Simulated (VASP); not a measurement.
# Mg15SiO16 (a cell with a defect) in VASP: a series of runs

The runs below take Mg15SiO16 (a cell with a defect) through single point, with PBE.

All numbers are computed with VASP 6.6.1; they aren't measurements. Logs are shortened: lines on timing, memory, paths and dates and some standing lists are left out, and cuts for length are marked.

## Step 1: The cell of the first run

The cell holds a defect, 32 atoms: a = 7.369 Å, b = 7.369 Å, c = 7.369 Å, α = 109.47°, β = 109.47°, γ = 109.47°.

## Step 2: Single point, PBE, collinear spin

Contents of INCAR:

```
ALGO = Normal
EDIFF = 1E-6
ENCUT = 520
GGA = PE
GGA_COMPAT = F
ISIF = 2
ISMEAR = -1
ISPIN = 2
LASPH = T
LCHARG = T
LELF = T
LORBIT = 11
LREAL = Auto
LVHAR = T
LWAVE = F
MAGMOM = 0 0 0 0 0.01 0 0 0 0 0 0 0.01 0 0.01 0 0.15 0 0.07 0.03 0 0 0.03 0 0.07 0 0 0.07 0.03 0 0 0 0
NBANDS = 91
NELECT = 129.0
NELM = 200
NUPDOWN = 1.0
PREC = Accurate
SIGMA = 0.01
```

Contents of KPOINTS:

```
k-points
0
Gamma
  1 1 1
```

Contents of POSCAR:

```
Mg15SiO16
1.0
   -4.2543812303      4.2543812303      4.2543812303
    4.2543812303     -4.2543812303      4.2543812303
    4.2543812303      4.2543812303     -4.2543812303
Mg Si O
15 1 16
Direct
   -0.0068168423     -0.0039506341      0.0021128004
   -0.0072852207      0.2422223142      0.7339579627
    0.0051492924      0.4998013426      0.4935964801
    0.0036540675      0.7569023579      0.2592222714
    0.2502877447      0.0002760138      0.7488407503
    0.2502904389      0.2546564377      0.4935922190
    0.2502884119      0.7573684319     -0.0084684657
    0.4969267739      0.0035404049      0.5058598105
    0.5073940187      0.2531585149      0.2592215455
    0.5078621925      0.4997973682     -0.0084694249
    0.4954293159      0.7449384778      0.7387324346
    0.7498121490     -0.0006826814      0.2483612507
    0.7465517745      0.2426951008      0.0021158306
    0.7507679581      0.4997963111      0.7488401840
    0.7540289900      0.7464328115      0.5058576524
    0.2502913331      0.4997935970      0.2103278405
   -0.0038278329     -0.0013934002      0.5015667799
   -0.0144336567      0.2350762879      0.2435785109
    0.0263993916      0.4997937782      0.0156762731
    0.0032133470      0.7539078666      0.7556839872
    0.2502908428      0.0006023999      0.2490067133
    0.2502885025      0.2759076586      0.0156727538
    0.2502875746      0.4997970076      0.7464545629
    0.2502874135      0.7645218579      0.5083021247
    0.4973664565      0.0009881770      0.0027605919
    0.5044088844      0.2527247421      0.7556872807
    0.5150246392      0.4997951734      0.5083136157
    0.4741723229      0.7236783333      0.2395571006
    0.7494837249     -0.0010078399      0.7482018630
    0.7491009975      0.2456837221      0.5015699611
    0.7510953771      0.4997964667      0.2490069323
    0.7514800137      0.7468701397      0.0027606488
```

Potentials or basis: VASP PAW PBE potentials, release 64 (Mg, Si, O).

Started as:

```
$ cat potpaw_PBE.64/Mg/POTCAR potpaw_PBE.64/Si/POTCAR potpaw_PBE.64/O/POTCAR > POTCAR
$ mpirun -np 1 vasp_gam > vasp.out
```

OUTCAR:

```text
EDIFF = 1E-6
   ENCUT = 520
   GGA = PE
   ISIF = 2
   ISMEAR = -1
   ISPIN = 2
   LASPH = T
   LORBIT = 11
   LREAL = Auto
   NELECT = 129.0
   NELM = 200
   NUPDOWN = 1.0
   PREC = Accurate

 ion  position               nearest neighbor table
   1  0.993  0.996  0.002-  18 2.08  32 2.09  20 2.12  21 2.13  29 2.13  22 2.23  12 2.95   6 2.96
                            13 2.97   7 2.99  14 2.99  15 2.99   4 2.99  11 3.00  16 3.05   5 3.07
   2  0.993  0.242  0.734-  30 2.04  17 2.04  29 2.13  23 2.14  22 2.17  19 2.17  16 2.87  12 2.92
                             8 2.99  15 2.99   3 3.00   6 3.00   5 3.01  14 3.01  13 3.10   1 3.10
   3  0.005  0.500  0.494-  24 2.11  18 2.11  23 2.12  31 2.12  20 2.20  30 2.20  11 2.95   6 2.95
                             4 2.96  13 2.96  15 3.00   9 3.00   7 3.00   2 3.00   5 3.01  12 3.01
   4  0.004  0.757  0.259-  24 2.08  17 2.09  32 2.12  31 2.13  21 2.13  19 2.23   5 2.95   3 2.96
                             8 2.97  10 2.99  12 2.99   1 2.99  15 2.99   6 3.00  16 3.05  14 3.07
   5  0.250  0.000  0.749-  24 2.03  17 2.13  26 2.13  20 2.13  25 2.13  22 2.31   7 2.92   4 2.95
                             8 2.95  15 2.99  13 2.99   2 3.01  10 3.01   3 3.01  11 3.01   6 3.07
   6  0.250  0.255  0.494-  27 2.11  18 2.11  23 2.12  21 2.12  17 2.20  26 2.20  11 2.95   3 2.95
                             9 2.96   1 2.96   8 3.00   4 3.00  10 3.00   2 3.00  14 3.01  12 3.01
   7  0.250  0.757  0.992-  20 2.04  25 2.04  21 2.13  23 2.14  28 2.17  19 2.17  16 2.87   5 2.92
                             1 2.99   9 2.99   3 3.00  11 3.00  14 3.01  12 3.01   4 3.10   8 3.10
   8  0.497  0.004  0.506-  24 2.08  26 2.09  30 2.12  29 2.13  21 2.13  28 2.23   5 2.95  11 2.96
                             4 2.97   2 2.99  14 2.99  13 2.99   9 2.99   6 3.00  16 3.05  12 3.07
   9  0.507  0.253  0.259-  27 2.08  30 2.09  25 2.12  21 2.13  31 2.13  22 2.23  14 2.95   6 2.96
[... 17 lines left out ...]
  19  0.026  0.500  0.016-  16 1.79   2 2.17   7 2.17  13 2.23   4 2.23  14 2.31
  20  0.003  0.754  0.756-   7 2.04  15 2.09   1 2.12  14 2.13   5 2.13   3 2.20
  21  0.250  0.001  0.249-   6 2.12   9 2.13   1 2.13   8 2.13   4 2.13   7 2.13
  22  0.250  0.276  0.016-  16 1.79   2 2.17  10 2.17   9 2.23   1 2.23   5 2.31
[... 8 lines left out ...]
  31  0.751  0.500  0.249-   3 2.12  13 2.13   4 2.13  15 2.13   9 2.13  10 2.13
  32  0.751  0.747  0.003-  10 2.04   1 2.09   4 2.12  12 2.13  14 2.13  11 2.20

  LATTYP: Found a body centered cubic cell.
 ALAT       =     8.5087624606

  Lattice vectors:

 A1 = (  -4.2543812303,   4.2543812303,   4.2543812303)
 A2 = (   4.2543812303,  -4.2543812303,   4.2543812303)
 A3 = (   4.2543812303,   4.2543812303,  -4.2543812303)

Analysis of symmetry for initial positions (statically):
=====================================================================
 Subroutine PRICEL returns:
 Original cell was already a primitive cell.

 Routine SETGRP: Setting up the symmetry group for a
 body centered cubic supercell.

 Subroutine GETGRP returns: Found  1 space group operations
 (whereof  1 operations were pure point group operations)
 out of a pool of 48 trial point group operations.

The static configuration has the point symmetry C_1 .

Analysis of symmetry for dynamics (positions and initial velocities):
=====================================================================
 Subroutine PRICEL returns:
 Original cell was already a primitive cell.

 Routine SETGRP: Setting up the symmetry group for a
 body centered cubic supercell.

 Subroutine GETGRP returns: Found  1 space group operations
 (whereof  1 operations were pure point group operations)
 out of a pool of 48 trial point group operations.

The dynamic configuration has the point symmetry C_1 .

Analysis of structural, dynamic, and magnetic symmetry:
=====================================================================
 Subroutine PRICEL returns:
 Original cell was already a primitive cell.

 Routine SETGRP: Setting up the symmetry group for a
 body centered cubic supercell.

 Subroutine GETGRP returns: Found  1 space group operations
 (whereof  1 operations were pure point group operations)
 out of a pool of 48 trial point group operations.

The overall configuration has the point symmetry C_1 .

 Subroutine INISYM returns: Found  1 space group operations
 (whereof  1 operations are pure point group operations),
 and found     1 'primitive' translations

----------------------------------------------------------------------------------------

                                     Primitive cell

  volume of cell :     308.0131

[... 117 lines left out ...]
   ICHARG =      2    charge: 1-file 2-atom 10-const
   ISPIN  =      2    spin polarized calculation?
   LNONCOLLINEAR =      F non collinear calculations
   LSORBIT =      F    spin-orbit coupling
   LASPH  =      T    aspherical Exc in radial PAW
   ENCUT  =  520.0 eV  38.22 Ry    6.18 a.u.  13.70 13.70 13.70*2*pi/ulx,y,z
   NELM   =    200;   NELMIN=  2; NELMDL= -5     # of ELM steps
   EDIFF  = 0.1E-05   stopping-criterion for ELM
   LREAL  =      T    real-space projection
   EDIFFG = 0.1E-04   stopping-criterion for IOM
   NSW    =      0    number of steps for IOM
   IBRION =     -1    ionic relax: 0-MD 1-quasi-New 2-CG
   NFREE  =      0    steps in history (QN), initial steepest desc. (CG)
   ISIF   =      2    stress and relaxation
   ISYM   =      2    0-nonsym 1-usesym 2-fastsym
   POTIM  = 0.5000    time-step for ionic-motion
   TEBEG  =    0.0;   TEEND  =   0.0 temperature during run
   PSTRESS=    0.0 pullay stress
   NELECT =     129.0000    total number of electrons
   NUPDOWN=       1.0000    fix difference up-down
   EMIN   =  10.00;   EMAX   =-10.00  energy-range for DOS
   EFERMI =   0.00;   METHOD = LEGACY
   ISMEAR =    -1;   SIGMA  =   0.01  broadening in eV -4-tet -1-fermi 0-gaus
   EFERMI_NEDOS =   21; number of points for ismear=-14 and -15
   IALGO  =     38    algorithm
   IMIX   =      4    mixing-type and parameters
     AMIX     =   0.40;   BMIX     =  1.00
     AMIX_MAG =   1.60;   BMIX_MAG =  1.00
  volume/ion in A,a.u.               =       9.63        64.96
  Fermi-wavevector in a.u.,A,eV,Ry     =   1.224847  2.314624 20.412126  1.500249
  Thomas-Fermi vector in A             =   2.359906
   LORBIT       =     11    0 simple, 1 ext, 2 COOP (PROOUT), +10 PAW based schemes
   GGA     = PE    functional components
   LHFCALC =     F    Hartree Fock is set to
   AEXX    =    0.0000 exact exchange contribution
   IVDW    =     0    specifies the selected vdW correction
   LEPSILON=     F    determine dielectric tensor
   LRPA    =     F    only Hartree local field effects (RPA)
 spin polarized calculation
  energy-cutoff  :      520.00
  volume of cell :      308.01
 maximum number of plane-waves:      4196
 NGX is ok and might be reduce to    54

 number of electron     129.0000012 magnetization       1.0000276

 Free energy of the ion-electron system (eV)
  ---------------------------------------------------
  ext. energy  EPLUGINS =         0.00000000
  ---------------------------------------------------
  free energy    TOTEN  =      -195.92887809 eV

  energy without entropy =     -195.92887809  energy(sigma->0) =     -195.92887809

 E-fermi :   3.4689     XC(G=0): -10.9381

 val. band max:        5.8913732145   @ k =   0.0000   0.0000   0.0000
 cond. band min:       6.5318919734   @ k =   0.0000   0.0000   0.0000
 fundamental gap:      0.6405187588
 Fermi energy:         6.2075313408

 spin component 1

 k-point     1 :       0.0000    0.0000    0.0000
  band No.  band energies     occupation
      1     -15.1441      1.00000
      2     -14.0874      1.00000
      3     -14.0873      1.00000
      4     -13.4817      1.00000
      5     -12.7783      1.00000
      6     -12.7782      1.00000
[... 68 lines left out ...]
     75      12.2258      0.00000
     76      12.3182      0.00000
 Fermi energy:         3.4689236521

 spin component 2

 k-point     1 :       0.0000    0.0000    0.0000
  band No.  band energies     occupation
      1     -15.0717      1.00000
      2     -14.0215      1.00000
      3     -14.0214      1.00000
      4     -13.4477      1.00000
      5     -12.6953      1.00000
      6     -12.6953      1.00000
[... 68 lines left out ...]
     75      12.2918      0.00000
     76      12.3759      0.00000
 [bands above 76 left out]

------------------------ aborting loop because EDIFF is reached ----------------------------------------

  FORCE on cell =-STRESS in cart. coord.  units (eV):
  Direction    XX          YY          ZZ          XY          YZ          ZX
  --------------------------------------------------------------------------------------
  -------------------------------------------------------------------------------------
  Total       -6.6682175     -6.6674768     -6.6729957      0.1449924     -0.1469266     -0.1469694
  in kB      -34.6857539    -34.6819010    -34.7106082      0.7542000     -0.7642611     -0.7644840
  external PRESSURE =     -34.6927544 kB  Pullay stress =       0.0000000 kB

 VOLUME and BASIS-vectors are now :
 -----------------------------------------------------------------------------
  energy-cutoff  :      520.00
  volume of cell :      308.01
      direct lattice vectors                 reciprocal lattice vectors
    -4.254381230  4.254381230  4.254381230     0.000000000  0.117525904  0.117525904
     4.254381230 -4.254381230  4.254381230     0.117525904  0.000000000  0.117525904
     4.254381230  4.254381230 -4.254381230     0.117525904  0.117525904  0.000000000

 POSITION                                       TOTAL-FORCE (eV/Angst)
 -----------------------------------------------------------------------------------
      0.02118     -0.00321      8.45396        -0.132511      0.002107     -0.068261
     -0.07034      6.31542      2.13136        -0.080531     -0.081273     -0.006964
      4.20439     -0.00449      0.04830         0.136678      0.000158     -0.137432
      4.30744     -2.10178      2.13287         0.068476     -0.132250     -0.002130
      2.12221      4.24950     -2.11986         0.051642      0.002489     -0.002442
      2.11850      2.08135      0.04831         0.000853      0.137203     -0.136928
[... 24 lines left out ...]
     -0.00975      2.12849      4.26240        -0.002494      0.039619      0.003854
     -0.00787      0.03136      6.36281         0.004462     -0.010397      0.016542
 -----------------------------------------------------------------------------------
    total drift:                                0.014304      0.007009     -0.011261

  FREE ENERGIE OF THE ION-ELECTRON SYSTEM (eV)
  ---------------------------------------------------
  free  energy   TOTEN  =      -195.9288780875 eV

  energy  without entropy=     -195.9288780875  energy(sigma->0) =     -195.92887809

 total charge

# of ion       s       p       d       tot
------------------------------------------
    1        0.138   0.169   0.073   0.380
    2        0.143   0.175   0.077   0.394
    3        0.136   0.163   0.069   0.368
    4        0.138   0.169   0.073   0.380
    5        0.148   0.163   0.072   0.384
    6        0.136   0.163   0.069   0.368
[... 24 lines left out ...]
   31        1.538   3.539   0.000   5.078
   32        1.542   3.542   0.000   5.084
--------------------------------------------------
tot         27.565  59.821   1.092  88.479

 magnetization (x)

# of ion       s       p       d       tot
------------------------------------------
    1        0.002  -0.000  -0.000   0.001
    2        0.003   0.000   0.000   0.003
    3        0.001  -0.000  -0.000   0.001
    4        0.002  -0.000  -0.000   0.001
    5        0.017   0.000   0.001   0.019
    6        0.001  -0.000  -0.000   0.001
[... 24 lines left out ...]
   31        0.002  -0.001   0.000   0.001
   32        0.006  -0.002   0.000   0.004
--------------------------------------------------
tot          0.380   0.255   0.003   0.639
```

Wall time 5.3 min (1 thread of Intel Xeon 8481C, shared host); peak memory 0.54 GiB.

Results:

- Free energy: -195.9289 eV
- Largest force: 0.662 eV/Å
- Net moment: 1.00 μB per cell
- Site moments: Mg +0.00, +0.02 (each value once); Si +0.27; O +0.00, +0.06, +0.03 (each value once) μB
- Valence electrons inside the program's atomic spheres: Mg 0.38, 0.39, 0.37 (each value once); Si 1.45; O 5.08, 5.07, 5.09 (each value once)

Forces on the atoms (eV/Å):
```
Mg  -0.133  0.002 -0.068
Mg  -0.081 -0.081 -0.007
Mg   0.137  0.000 -0.137
Mg   0.068 -0.132 -0.002
Mg   0.052  0.002 -0.002
Mg   0.001  0.137 -0.137
Mg   0.007 -0.081  0.081
Mg   0.068  0.002  0.132
Mg  -0.133  0.069 -0.002
Mg  -0.081  0.007  0.081
Mg   0.137  0.137  0.000
Mg   0.003  0.002 -0.051
Mg   0.002 -0.132 -0.069
Mg   0.002  0.051 -0.003
Mg   0.001  0.069  0.132
Si  -0.041 -0.040  0.041
O   -0.016  0.004  0.009
O    0.047  0.048  0.657
O    0.102  0.406 -0.102
O   -0.010 -0.016 -0.004
O    0.040 -0.005  0.004
O    0.404  0.103 -0.103
O   -0.050 -0.048  0.050
O   -0.657  0.048 -0.047
O   -0.009  0.003  0.016
O   -0.016 -0.011 -0.004
O    0.048 -0.659 -0.047
O    0.104  0.103 -0.406
O   -0.004 -0.004 -0.040
O    0.004 -0.016  0.010
O   -0.002  0.040  0.004
O    0.004 -0.010  0.017
```

Caveat: the k points lie up to 1.04 Å⁻¹ apart, too coarse for converged energies, forces and pressures; the cell carries a net charge on a neutralising background, which shifts energy and pressure; the cell is charged against a uniform background, so pressure and absolute levels hang on convention; the total moment is fixed, so each spin has its own Fermi level and the state may be an excited one.

## Step 3: Single point, PBE, collinear spin

Contents of INCAR:

```
SYSTEM = Mg15SiO16
ALGO = Normal
EDIFF = 1E-6
ENCUT = 520
GGA = PE
GGA_COMPAT = .FALSE.
ISIF = 2
ISMEAR = 0
ISPIN = 2
LASPH = .TRUE.
LCHARG = .FALSE.
LORBIT = 11
LREAL = Auto
LWAVE = .FALSE.
MAGMOM = 0 0 0 0 0 0 0 0 0 0 0 0 0 0 0 0.19 0 0.09 0.04 0 0 0.04 0 0.09 0 0 0.09 0.04 0 0 0 0
NBANDS = 91
NELECT = 129.0
NELM = 200
NUPDOWN = 1.0
PREC = Accurate
SIGMA = 0.01
```

Contents of KPOINTS:

```
Automatic mesh
0
Gamma
  1 1 1
  0.25 0.25 0.25
```

Changes to POSCAR since step 2:

```diff
@@ -2,5 +2,5 @@
 1.0
-   -4.2543812303      4.2543812303      4.2543812303
-    4.2543812303     -4.2543812303      4.2543812303
-    4.2543812303      4.2543812303     -4.2543812303
+   -4.2543812300      4.2543812300      4.2543812300
+    4.2543812300     -4.2543812300      4.2543812300
+    4.2543812300      4.2543812300     -4.2543812300
 Mg Si O
```

Potentials or basis: VASP PAW PBE potentials, release 64 (Mg, Si, O).

Started as:

```
$ cat potpaw_PBE.64/Mg/POTCAR potpaw_PBE.64/Si/POTCAR potpaw_PBE.64/O/POTCAR > POTCAR
$ mpirun -np 1 vasp_std > vasp.out
```

It took 3.5 min on 1 thread of Intel Xeon 8481C, shared host; peak memory 0.56 GiB.

Results (log left out):

| Quantity | Value |
| --- | --- |
| Free energy | -195.9212 eV |
| Largest force | 0.077 eV/Å |
| Net moment | 1.00 μB per cell |
| Site moments | Mg -0.00, +0.00, +0.01 (each value once); Si +0.33; O +0.00, +0.08, +0.04 (each value once) μB |
| Valence electrons inside the program's atomic spheres | Mg 0.38, 0.40, 0.37 (each value once); Si 1.48; O 5.08, 5.10 (each value once) |

Forces in eV/Å, atoms in the order of the input:
```
Mg  -0.002 -0.001 -0.005
Mg  -0.003 -0.004  0.000
Mg   0.002 -0.001 -0.002
Mg   0.005 -0.001  0.001
Mg  -0.001  0.002 -0.002
Mg   0.000  0.002 -0.002
Mg   0.000 -0.003  0.003
Mg   0.005 -0.001  0.001
Mg  -0.002  0.005  0.001
Mg  -0.003  0.000  0.003
Mg   0.002  0.002  0.001
Mg   0.002  0.001  0.001
Mg   0.000 -0.001 -0.005
Mg   0.002 -0.001 -0.002
Mg  -0.001  0.006  0.001
Si   0.044  0.046 -0.044
O    0.002  0.001 -0.003
O   -0.002 -0.001  0.005
O    0.002 -0.063 -0.002
O    0.002  0.002 -0.001
O   -0.003  0.001 -0.002
O   -0.065  0.003 -0.003
O    0.002  0.005 -0.003
O   -0.006 -0.001  0.001
O    0.003  0.001 -0.002
O    0.002  0.001 -0.001
O   -0.001 -0.007  0.001
O    0.003  0.003  0.063
O    0.002  0.002  0.003
O    0.001  0.002 -0.002
O    0.004 -0.003 -0.002
O    0.002  0.002 -0.002
```

Caveat: the k points lie up to 1.04 Å⁻¹ apart, too coarse for converged energies, forces and pressures; the cell carries a net charge on a neutralising background, which shifts energy and pressure; the cell is charged against a uniform background, so pressure and absolute levels hang on convention; the total moment is fixed, so each spin has its own Fermi level and the state may be an excited one.
